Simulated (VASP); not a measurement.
# SnSe2 (P-3m1) in VASP: notebook, part 2 of 2

VASP 6.6.1. Earlier steps stand in the parts before.

## 3. Single point, PBE

This run uses another cell than the first one, of 24.70 Å³/atom.

INCAR reads:

```
PREC = Accurate
ENCUT = 500
EDIFF = 1E-6
ISMEAR = 0
SIGMA = 0.01
LREAL = False
LASPH = True
NELM = 120
ALGO = Normal
ISIF = 2
LWAVE = False
LCHARG = False
GGA = PE
NBANDS = 20
GGA_COMPAT = False
```

KPOINTS reads:

```
Automatic mesh
0
Gamma
  5 5 3
```

POSCAR reads:

```
SnSe2
1.0
    3.7594936861      0.0000000000      0.0000000000
   -1.8797468431      3.2558172212      0.0000000000
    0.0000000000      0.0000000000      6.0530709152
Sn Se
1 2
Direct
    0.0000000000      0.0000000000      0.0000000000
    0.3333333333      0.6666666667      0.2490000000
    0.6666666667      0.3333333333      0.7510000000
```

Potentials or basis: VASP PAW PBE potentials, release 64 (Sn_d, Se).

Command:

```console
$ cat potpaw_PBE.64/Sn_d/POTCAR potpaw_PBE.64/Se/POTCAR > POTCAR
$ mpirun -np 1 vasp_std > vasp.out
```

OUTCAR:

```text
PREC = Accurate
   ENCUT = 500
   EDIFF = 1E-6
   ISMEAR = 0
   LREAL = False
   LASPH = True
   NELM = 120
   ISIF = 2
   GGA = PE

 ion  position               nearest neighbor table
   1  0.000  0.000  0.000-   2 2.64   3 2.64   3 2.64   2 2.64   3 2.64   2 2.64
   2  0.333  0.667  0.249-   1 2.64   1 2.64   1 2.64
   3  0.667  0.333  0.751-   1 2.64   1 2.64   1 2.64

  LATTYP: Found a hexagonal cell.
 ALAT       =     3.7594936861
 C/A-ratio  =     1.6100760955

  Lattice vectors:

 A1 = (   3.7594936861,   0.0000000000,   0.0000000000)
 A2 = (  -1.8797468431,   3.2558172212,   0.0000000000)
 A3 = (   0.0000000000,   0.0000000000,   6.0530709152)

Analysis of symmetry for initial positions (statically):
=====================================================================
 Subroutine PRICEL returns:
 Original cell was already a primitive cell.

 Routine SETGRP: Setting up the symmetry group for a
 hexagonal supercell.

 Subroutine GETGRP returns: Found 12 space group operations
 (whereof 12 operations were pure point group operations)
 out of a pool of 24 trial point group operations.

The static configuration has the point symmetry D_3d.

Analysis of symmetry for dynamics (positions and initial velocities):
=====================================================================
 Subroutine PRICEL returns:
 Original cell was already a primitive cell.

 Routine SETGRP: Setting up the symmetry group for a
 hexagonal supercell.

 Subroutine GETGRP returns: Found 12 space group operations
 (whereof 12 operations were pure point group operations)
 out of a pool of 24 trial point group operations.

The dynamic configuration has the point symmetry D_3d.

 Subroutine INISYM returns: Found 12 space group operations
 (whereof 12 operations are pure point group operations),
 and found     1 'primitive' translations

----------------------------------------------------------------------------------------

                                     Primitive cell

  volume of cell :      74.0909

  direct lattice vectors                    reciprocal lattice vectors
     3.759493686  0.000000000  0.000000000     0.265993265  0.153571274  0.000000000
    -1.879746843  3.255817221  0.000000000     0.000000000  0.307142549  0.000000000
     0.000000000  0.000000000  6.053070915     0.000000000  0.000000000  0.165205400

  length of vectors
     3.759493686  3.759493845  6.053070915     0.307142562  0.307142549  0.165205400

  position of ions in fractional coordinates (direct lattice)
     0.000000000  0.000000000  0.000000000
     0.333333333  0.666666667  0.249000000
     0.666666667  0.333333333  0.751000000

  ion indices of the primitive-cell ions
   primitive index   ion index
                 1           1
                 2           2
                 3           3

----------------------------------------------------------------------------------------

 KPOINTS: Automatic mesh

Automatic generation of k-mesh.
 Grid dimensions read from file:
 generate k-points for:    5    5    3

 Generating k-lattice:

  Cartesian coordinates                     Fractional coordinates (reciprocal lattice)
     0.053198653  0.030714255  0.000000000     0.200000000  0.000000000  0.000000000
     0.000000000  0.061428510  0.000000000     0.000000000  0.200000000  0.000000000
     0.000000000  0.000000000  0.055068467     0.000000000  0.000000000  0.333333333

  Length of vectors
     0.061428512  0.061428510  0.055068467

  Shift w.r.t. Gamma in fractional coordinates (k-lattice)
     0.000000000  0.000000000  0.000000000

 Subroutine IBZKPT returns following result:
 ===========================================

 Found     12 irreducible k-points:

 Following reciprocal coordinates:
            Coordinates               Weight
  0.000000  0.000000  0.000000      1.000000
  0.200000  0.000000  0.000000      6.000000
  0.400000  0.000000  0.000000      6.000000
  0.200000  0.200000  0.000000      6.000000
  0.400000  0.200000  0.000000      6.000000
  0.000000  0.000000  0.333333      2.000000
  0.200000  0.000000  0.333333      6.000000
  0.000000  0.200000  0.333333      6.000000
  0.400000  0.000000  0.333333      6.000000
  0.000000  0.400000  0.333333      6.000000
  0.200000  0.200000  0.333333     12.000000
  0.400000  0.200000  0.333333     12.000000
   k-points           NKPTS =     12   k-points in BZ     NKDIM =     12   number of bands    NBANDS=     20
   number of dos      NEDOS =    301   number of ions     NIONS =      3
   total plane-waves  NPLWV =  37632
   dimension x,y,z NGX =    28 NGY =   28 NGZ =   48
   dimension x,y,z NGXF=    56 NGYF=   56 NGZF=   96
   ions per type =               1   2
   NGX,Y,Z   is equivalent  to a cutoff of  12.38, 12.38, 13.18 a.u.
   NGXF,Y,Z  is equivalent  to a cutoff of  24.76, 24.76, 26.37 a.u.
 SYSTEM =  unknown system
   PREC   = accura    normal or accurate (medium, high low for compatibility)
   ISTART =      0    job   : 0-new  1-cont  2-samecut
   ICHARG =      2    charge: 1-file 2-atom 10-const
   ISPIN  =      1    spin polarized calculation?
   LNONCOLLINEAR =      F non collinear calculations
   LSORBIT =      F    spin-orbit coupling
   LASPH  =      T    aspherical Exc in radial PAW
   ENCUT  =  500.0 eV  36.75 Ry    6.06 a.u.   6.85  6.85 11.04*2*pi/ulx,y,z
   NELM   =    120;   NELMIN=  2; NELMDL= -5     # of ELM steps
   EDIFF  = 0.1E-05   stopping-criterion for ELM
   LREAL  =      F    real-space projection
   EDIFFG = 0.1E-04   stopping-criterion for IOM
   NSW    =      0    number of steps for IOM
   IBRION =     -1    ionic relax: 0-MD 1-quasi-New 2-CG
   NFREE  =      0    steps in history (QN), initial steepest desc. (CG)
   ISIF   =      2    stress and relaxation
   ISYM   =      2    0-nonsym 1-usesym 2-fastsym
   POTIM  = 0.5000    time-step for ionic-motion
   TEBEG  =    0.0;   TEEND  =   0.0 temperature during run
   PSTRESS=    0.0 pullay stress
   NELECT =      26.0000    total number of electrons
   NUPDOWN=      -1.0000    fix difference up-down
   EMIN   =  10.00;   EMAX   =-10.00  energy-range for DOS
   EFERMI =   0.00;   METHOD = LEGACY
   ISMEAR =     0;   SIGMA  =   0.01  broadening in eV -4-tet -1-fermi 0-gaus
   EFERMI_NEDOS =   21; number of points for ismear=-14 and -15
   IALGO  =     38    algorithm
   IMIX   =      4    mixing-type and parameters
     AMIX     =   0.40;   BMIX     =  1.00
     AMIX_MAG =   1.60;   BMIX_MAG =  1.00
  volume/ion in A,a.u.               =      24.70       166.66
  Fermi-wavevector in a.u.,A,eV,Ry     =   1.154722  2.182109 18.141786  1.333384
  Thomas-Fermi vector in A             =   2.291357
   LORBIT       =      0    0 simple, 1 ext, 2 COOP (PROOUT), +10 PAW based schemes
   GGA     = PE    functional components
   LHFCALC =     F    Hartree Fock is set to
   AEXX    =    0.0000 exact exchange contribution
   IVDW    =     0    specifies the selected vdW correction
   LEPSILON=     F    determine dielectric tensor
   LRPA    =     F    only Hartree local field effects (RPA)
 non-spin polarized calculation
 Gauss-broadening in eV      SIGMA  =   0.01
  energy-cutoff  :      500.00
  volume of cell :       74.09
 maximum number of plane-waves:      1888
 NGX is ok and might be reduce to    28

 number of electron      25.9999996 magnetization

 Free energy of the ion-electron system (eV)
  ---------------------------------------------------
  ext. energy  EPLUGINS =         0.00000000
  ---------------------------------------------------
  free energy    TOTEN  =       -11.56604296 eV

  energy without entropy =      -11.56604296  energy(sigma->0) =      -11.56604296

 E-fermi :   4.6845     XC(G=0):  -9.6358

 val. band max:        4.6398130333   @ k =   0.0000   0.0000   0.0000
 cond. band min:       5.4659771462   @ k =   0.0000   0.4000   0.3333
 fundamental gap:      0.8261641130
 Fermi energy:         4.6844782436

 k-point     1 :       0.0000    0.0000    0.0000
  band No.  band energies     occupation
      1     -16.7101      2.00000
      2     -16.7101      2.00000
      3     -16.6650      2.00000
      4     -16.6462      2.00000
      5     -16.6462      2.00000
      6      -9.6874      2.00000
[... 12 lines left out ...]
     19      13.6038      0.00000
[... 237 lines left out ...]
      4     -16.6276      2.00000
      5     -16.6228      2.00000
      6      -7.5980      2.00000
[... 12 lines left out ...]
     19      13.5215      0.00000
     20      14.8008      0.00000

------------------------ aborting loop because EDIFF is reached ----------------------------------------

  FORCE on cell =-STRESS in cart. coord.  units (eV):
  Direction    XX          YY          ZZ          XY          YZ          ZX
  --------------------------------------------------------------------------------------
  -------------------------------------------------------------------------------------
  Total        4.2185434      4.2185439      4.6755724     -0.0000000      0.0000000      0.0000000
  in kB       91.2237597     91.2237700    101.1067682     -0.0000000      0.0000000      0.0000000
  external PRESSURE =      94.5180993 kB  Pullay stress =       0.0000000 kB

 VOLUME and BASIS-vectors are now :
 -----------------------------------------------------------------------------
  energy-cutoff  :      500.00
  volume of cell :       74.09
      direct lattice vectors                 reciprocal lattice vectors
     3.759493686  0.000000000  0.000000000     0.265993265  0.153571274  0.000000000
    -1.879746843  3.255817221  0.000000000     0.000000000  0.307142549  0.000000000
     0.000000000  0.000000000  6.053070915     0.000000000  0.000000000  0.165205400

 POSITION                                       TOTAL-FORCE (eV/Angst)
 -----------------------------------------------------------------------------------
      0.00000      0.00000      0.00000        -0.000000      0.000000      0.000000
     -0.00000      2.17054      1.50721         0.000000     -0.000000      1.198973
      1.87975      1.08527      4.54586        -0.000000      0.000000     -1.198973
 -----------------------------------------------------------------------------------
    total drift:                                0.000000      0.000000     -0.000000

  FREE ENERGIE OF THE ION-ELECTRON SYSTEM (eV)
  ---------------------------------------------------
  free  energy   TOTEN  =       -11.5660429650 eV

  energy  without entropy=      -11.5660429650  energy(sigma->0) =      -11.56604296
```

Run time: 12 s. Hardware: 1 thread of Intel Xeon 8481C, shared host; peak memory 0.19 GiB.

Results:

| Item | Value |
| --- | --- |
| Free energy | -11.5660 eV |
| Pressure | 9.5 GPa |
| Largest force | 1.199 eV/Å |
| Band gap on the k mesh | 0.83 eV (least direct gap 1.28 eV) |

Forces on the atoms (eV/Å):
```
Sn   0.000  0.000  0.000
Se   0.000  0.000  1.199
Se   0.000  0.000 -1.199
```

Stress tensor (GPa, compression positive):
```
 9.12  0.00  0.00
 0.00  9.12  0.00
 0.00  0.00 10.11
```

Levels at points of the mesh, in eV from the valence-band top:
| k point | band 9 | band 10 | band 11 | band 12 | band 13 | band 14 | band 15 | band 16 | band 17 | band 18 |
| --- | --- | --- | --- | --- | --- | --- | --- | --- | --- | --- |
| (0.00, 0.00, 0.00) | -0.75 | -0.75 | -0.43 | -0.43 | 0.00 | 1.28 | 2.95 | 4.70 | 4.70 | 8.16 |

Caveat: the cell stands under pressure; spin-orbit coupling is left out, which moves the levels of the heavy elements; this functional lacks dispersion, which binds layers or chains, so the pressure and a relaxed spacing across them are unreliable; forces of over 1 eV/Å act on the atoms, so gaps and moduli don't describe the material at rest. A k mesh can miss the band edges.

## 4. Single point, PBE

This run uses another cell than the first one, of 26.24 Å³/atom.

INCAR reads:

```
PREC     = Accurate       # precision mode
ENCUT    = 500            # plane-wave cutoff, eV
EDIFF    = 1E-6           # SCF threshold, eV
ISMEAR   = 0              # smearing method
SIGMA    = 0.01           # smearing width, eV
LREAL    = False          # projectors in reciprocal space
LASPH    = True           # aspherical terms in the spheres
NELM     = 120            # most SCF steps
ALGO     = Normal         # electronic algorithm
ISIF     = 2              # what is computed and relaxed
LWAVE    = False          # write WAVECAR
LCHARG   = False          # write CHGCAR
GGA      = PE             # functional
NBANDS   = 20             # bands
GGA_COMPAT= False
```

KPOINTS reads:

```
regular mesh
0
Gamma
  5 5 3
```

POSCAR reads:

```
SnSe2
1.0
    3.8362391461      0.0000000000      0.0000000000
   -1.9181195731      3.3222807430      0.0000000000
    0.0000000000      0.0000000000      6.1766369459
Sn Se
1 2
Direct
    0.0000000000      0.0000000000      0.0000000000
    0.3333333333      0.6666666667      0.2490000000
    0.6666666667      0.3333333333      0.7510000000
```

Command:

```console
$ cat potpaw_PBE.64/Sn_d/POTCAR potpaw_PBE.64/Se/POTCAR > POTCAR
$ mpirun -np 1 vasp_std > vasp.out
```

It took 18 s on 1 thread of Intel Xeon 8481C, shared host; peak memory 0.19 GiB.

The run converged. Its results:

```
Free energy            : -11.7595 eV
Pressure               : 4.2 GPa
Largest force          : 0.566 eV/Å
Band gap on the k mesh : 0.77 eV (least direct gap 1.01 eV)
```

Forces in eV/Å, atoms in the order of the input:
```
Sn   0.000  0.000  0.000
Se   0.000  0.000  0.566
Se   0.000  0.000 -0.566
```

Stress tensor (GPa, compression positive):
```
3.77 0.00 0.00
0.00 3.77 0.00
0.00 0.00 5.00
```

Levels at points of the mesh, in eV from the valence-band top:
| k point | band 11 | band 12 | band 13 | band 14 | band 15 | band 16 |
| --- | --- | --- | --- | --- | --- | --- |
| (0.00, 0.00, 0.00) | -0.37 | -0.37 | 0.00 | 1.01 | 2.94 | 4.61 |

Caveat: the cell stands under pressure; semilocal functionals underestimate gaps, and a narrow one can read as zero; spin-orbit coupling is left out, which moves the levels of the heavy elements; this functional lacks dispersion, which binds layers or chains, so the pressure and a relaxed spacing across them are unreliable. A k mesh can miss the band edges.

## 5. Single point, PBE

This run uses another cell than the first one, of 26.76 Å³/atom.

INCAR reads:

```
PREC = Accurate
ENCUT = 500
EDIFF = 1E-6
ISMEAR = 0
SIGMA = 0.01
LREAL = F
LASPH = T
NELM = 120
ALGO = Normal
ISIF = 2
LWAVE = F
LCHARG = F
GGA = PE
NBANDS = 20
GGA_COMPAT = F
```

KPOINTS reads:

```
Automatic mesh
0
Gamma
  5 5 3
```

POSCAR reads:

```
SnSe2
1.0
    3.8611504880      0.0000000000      0.0000000000
   -1.9305752440      3.3438545990      0.0000000000
    0.0000000000      0.0000000000      6.2167461018
Sn Se
1 2
Direct
    0.0000000000      0.0000000000      0.0000000000
    0.3333333333      0.6666666667      0.2490000000
    0.6666666667      0.3333333333      0.7510000000
```

Command:

```console
$ cat potpaw_PBE.64/Sn_d/POTCAR potpaw_PBE.64/Se/POTCAR > POTCAR
$ mpirun -np 1 vasp_std > vasp.out
```

Run time: 30 s. Hardware: 1 thread of Intel Xeon 8481C, shared host; peak memory 0.18 GiB.

It converged, with:

* Free energy: -11.7930 eV
* Pressure: 2.8 GPa
* Largest force: 0.387 eV/Å
* Band gap on the k mesh: 0.76 eV (least direct gap 0.93 eV)

Forces on the atoms (eV/Å):
```
Sn   0.000  0.000  0.000
Se   0.000  0.000  0.387
Se   0.000  0.000 -0.387
```

Stress tensor (GPa, compression positive):
```
2.33 0.00 0.00
0.00 2.33 0.00
0.00 0.00 3.62
```

Levels at points of the mesh, in eV from the valence-band top:
```tsv
k point	band 9	band 10	band 11	band 12	band 13	band 14	band 15	band 16	band 17	band 18
(0.00, 0.00, 0.00)	-0.64	-0.64	-0.35	-0.35	0.00	0.93	2.93	4.57	4.57	8.10
```

Caveat: semilocal functionals underestimate gaps, and a narrow one can read as zero; spin-orbit coupling is left out, which moves the levels of the heavy elements; this functional lacks dispersion, which binds layers or chains, so the pressure and a relaxed spacing across them are unreliable. A k mesh can miss the band edges.

## 6. The runs side by side

| cell | gap on the mesh (eV) | pressure (GPa) | largest force (eV/Å) |
| --- | --- | --- | --- |
| a = 3.886, b = 3.886, c = 6.256 Å, angles 90.0, 90.0, 120.0°, 3 atoms | 0.74 | 1.5 | 0.22 |
| a = 3.759, b = 3.759, c = 6.053 Å, angles 90.0, 90.0, 120.0°, 3 atoms | 0.83 | 9.5 | 1.20 |
| a = 3.836, b = 3.836, c = 6.177 Å, angles 90.0, 90.0, 120.0°, 3 atoms | 0.77 | 4.2 | 0.57 |
| a = 3.861, b = 3.861, c = 6.217 Å, angles 90.0, 90.0, 120.0°, 3 atoms | 0.76 | 2.8 | 0.39 |

Alike in all rows: task single point; level PBE; potentials or basis VASP PAW PBE potentials, release 64 (Sn_d, Se); no spin polarisation; k mesh 5 × 5 × 3; cutoff (eV) 500; smearing gaussian 0.01 eV.

Caveats: spin-orbit coupling is left out, which moves the levels of the heavy elements; this functional lacks dispersion, which binds layers or chains, so the pressure and a relaxed spacing across them are unreliable; semilocal functionals underestimate gaps, and a narrow one can read as zero (at least some runs); the cell stands under pressure (at least some runs); forces of over 1 eV/Å act on the atoms, so gaps and moduli don't describe the material at rest (at least some runs).

Total energies depend on the potentials used, so only differences within one code and one set of settings carry meaning.
